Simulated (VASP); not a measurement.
A run of VASP 6.6.1 is set up as follows.

Contents of POSCAR:

```
ZnS
1.0
    3.9196143824      0.0000000000      0.0000000000
   -1.9598071912      3.3944856282      0.0000000000
    0.0000000000      0.0000000000      6.4313129044
Zn S
2 2
Direct
    0.3333333333      0.6666666667      0.0000487913
    0.6666666667      0.3333333333      0.5000487913
    0.3333333333      0.6666666667      0.3749512087
    0.6666666667      0.3333333333      0.8749512087
```

INCAR.step1

```
SYSTEM = ZnS
PREC     = Accurate       ! precision mode
ENCUT    = 520            ! plane-wave cutoff, eV
EDIFF    = 1E-5           ! SCF threshold, eV
ISMEAR   = 0              ! smearing method
SIGMA    = 0.01           ! smearing width, eV
LREAL    = .FALSE.        ! projectors in reciprocal space
LASPH    = .TRUE.         ! aspherical terms in the spheres
NELM     = 100            ! most SCF steps
ALGO     = Normal         ! electronic algorithm
ISIF     = 2              ! what is computed and relaxed
LWAVE    = .TRUE.         ! write WAVECAR
NBANDS   = 26             ! bands
GGA      = PE             ! functional
KPAR     = 4
```

INCAR.step2

```
SYSTEM = ZnS
PREC     = Accurate       ! precision mode
ENCUT    = 520            ! plane-wave cutoff, eV
EDIFF    = 1E-6           ! SCF threshold, eV
ISMEAR   = 0              ! smearing method
SIGMA    = 0.01           ! smearing width, eV
LREAL    = .FALSE.        ! projectors in reciprocal space
LASPH    = .TRUE.         ! aspherical terms in the spheres
NELM     = 100            ! most SCF steps
ALGO     = Normal         ! electronic algorithm
ISIF     = 2              ! what is computed and relaxed
LWAVE    = .FALSE.        ! write WAVECAR
LCHARG   = .TRUE.         ! write CHGCAR
GGA      = PE             ! functional
LHFCALC  = .TRUE.         ! exact exchange
HFSCREEN = 0.2079         ! screening, 1/A
PRECFOCK = Normal       
LVHAR    = .TRUE.       
NBANDS   = 26             ! bands
ISTART   = 1            
KPAR     = 4
```

The input KPOINTS:

```
Automatic mesh
0
G
  6 6 4
  0 0 0
```

Potentials or basis: VASP PAW PBE potentials, release 64 (Zn, S).

The run is started by

```sh
$ cat potpaw_PBE.64/Zn/POTCAR potpaw_PBE.64/S/POTCAR > POTCAR
$ cp INCAR.step1 INCAR
$ mpirun -np 4 vasp_std > vasp.out
$ cp INCAR.step2 INCAR
$ mpirun -np 4 vasp_std > vasp.out
```

Q: Estimate the pressure.

A: -4.4 GPa.

Q: Predict the band gap on the k mesh.

A: 3.00 eV.

Forces in eV/Å, atoms in the order of the input:
```
Zn   0.000  0.000 -0.002
Zn   0.000  0.000 -0.002
S    0.000  0.000  0.002
S    0.000  0.000  0.002
```

Caveat: the cell differs from its parent crystal (strain +3.0%); the cell stands under tension; the PAW data sets were made with another functional, which shifts forces and pressure a little.

Cost: the HSE06 single point behind this (4 atoms in its input) took 35 min of wall time on 4 MPI ranks of Intel Xeon Platinum 8488C (Sapphire Rapids). The host was shared with other jobs.
